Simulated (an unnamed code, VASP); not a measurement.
## Be in VASP and in the unnamed code

```
Be
1.0
     2.30560    0.00000    0.00000
    -1.15280    1.99671    0.00000
     0.00000    0.00000    7.34598
Be
4
Cartesian
  0.0000 0.0000 7.3460
  0.0000 0.0000 3.6730
  0.0000 1.3311 1.8365
  1.1528 0.6656 5.5095
```

Alike in both runs: task single point; functional PBEsol; k mesh 18 × 18 × 5; occupations fermi-dirac, width 0.1 eV; no spin polarisation.

```csv
,VASP,unnamed code
version,VASP 6.6.1,unnamed code
potentials or method,"VASP PAW PBE potentials, release 64 (Be)","plane waves (420 eV) with PAW, scalar-relativistic"
plane-wave cutoff (eV),520,420
valence electrons in the cell,8,8
```

The unnamed code gave:

| Property | Result |
| --- | --- |
| pressure (GPa) | -8.4 |
| traceless stress, the component that is largest in VASP (GPa) | -0.07 |

Estimate VASP's values.

pressure (GPa): -8.1; traceless stress, the component that is largest in VASP (GPa): -0.03.

VASP's potentials were made for PBE, not for PBEsol, and the unnamed code warns of the same on its side.

Cost of the runs:

- unnamed code: 1.6 s of wall time on 2 threads of an Intel Xeon Platinum 8259CL (Skylake/Cascade Lake).

Each time is that of a single run on a host shared with other jobs, which can slow it. A run may also have computed things that aren't shown. The unnamed code was a development build.
